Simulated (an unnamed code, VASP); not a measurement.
One calculation of Ca3Nb, two programs

Contents of INCAR:

```
SYSTEM = Ca3Nb
PREC = Accurate
ENCUT = 600
EDIFF = 1E-6
ISMEAR = 0
SIGMA = 0.1
LREAL = .False.
LASPH = .True.
NELM = 80
ALGO = Fast
ISIF = 3
LWAVE = .False.
LCHARG = .False.
GGA = PE
IBRION = 2
NSW = 90
EDIFFG = -0.04
```

Contents of KPOINTS:

```
Automatic mesh
0
Gamma
  3 3 4
  0 0 0
```

Contents of POSCAR:

```
Ca3Nb
1.0
    6.6443104933      0.0000000000      0.0000000000
   -3.3221552467      5.7541416779      0.0000000000
    0.0000000000      0.0000000000      5.3330843370
Ca Nb
6 2
Direct
    0.8330000000      0.6660000000      0.2500000000
    0.1670000000      0.8330000000      0.7500000000
    0.3340000000      0.1670000000      0.2500000000
    0.1670000000      0.3340000000      0.7500000000
    0.8330000000      0.1670000000      0.2500000000
    0.6660000000      0.8330000000      0.7500000000
    0.3333333333      0.6666666667      0.2500000000
    0.6666666667      0.3333333333      0.7500000000
```

Input for the unnamed code:

```yaml
crystal:
  lattice:
    - [6.6443104933, 0.0, 0.0]
    - [-3.3221552467, 5.7541416779, 0.0]
    - [0.0, 0.0, 5.333084337]
  atoms:
    - { symbol: Ca, position: [0.833, 0.666, 0.25] }
    - { symbol: Ca, position: [0.167, 0.833, 0.75] }
    - { symbol: Ca, position: [0.334, 0.167, 0.25] }
    - { symbol: Ca, position: [0.167, 0.334, 0.75] }
    - { symbol: Ca, position: [0.833, 0.167, 0.25] }
    - { symbol: Ca, position: [0.666, 0.833, 0.75] }
    - { symbol: Nb, position: [0.3333333333, 0.6666666667, 0.25] }
    - { symbol: Nb, position: [0.6666666667, 0.3333333333, 0.75] }
basis:
  ecutwfc: 420
kpoints:
  mp_grid: { grid: [3, 3, 4] }
hamiltonian:
  xc: pbe
scf:
  occupations: { method: gaussian, width: 0.1 }
  lower_state_search: "off"
output:
  forces: true
  stress: true
  eigenvalues: true
relax:
  adjacent_minimum: "off"
  f_tol: 0.04
  max_steps: 70
  cell: { stress_tol: 0.4 }
```

Alike in both runs: task relaxation of cell and atoms; functional PBE; k mesh 3 × 3 × 4; occupations gaussian, width 0.1 eV; no spin polarisation.

```csv
,VASP,unnamed code
version,VASP 6.6.1,unnamed code
potentials or method,"VASP PAW PBE potentials, release 64 (Ca_sv, Nb_sv), cutoff 600 eV","scalar-relativistic, plane waves, PAW"
valence electrons in the cell,86,86
```

|  | VASP | unnamed code | unnamed code less VASP |
| --- | --- | --- | --- |
| gap on the k mesh at the Fermi level, each at its own relaxed structure (eV) | none | none | - |
| relaxed volume (Å³/atom) | 31.56 | 31.39 | -0.169 |
| relaxed length of the cell vector where the two differ most in proportion (Å) | 7.207 | 7.193 | -0.0142 |

A gap of «none» marks a metal or a gap that the smearing closes.

The k mesh is coarse, so the values compare programs but aren't converged. Noted on VASP's run: the volume moved by over 15 %.

Cost of the runs:

|  | unnamed code | VASP |
| --- | --- | --- |
| wall time | 27 s | not given |
| run on | 1 thread | 1 core |
| processor | Intel Xeon 6975P-C (Granite Rapids) | AMD EPYC 9R45 (Zen 5) |
| launch command | `dft run input.yaml --threads 1 --pin off --max-ram 2560MiB --backend cpu --events-out ev --progress --plain --runs-dir out` | `mpirun -np 1 vasp_std > vasp.out` |

Each run was timed once on a shared host, so it is rough. The unnamed code's time covers its whole relaxation, of 5 steps. The unnamed code was a development build. These times show the scale of the cost.
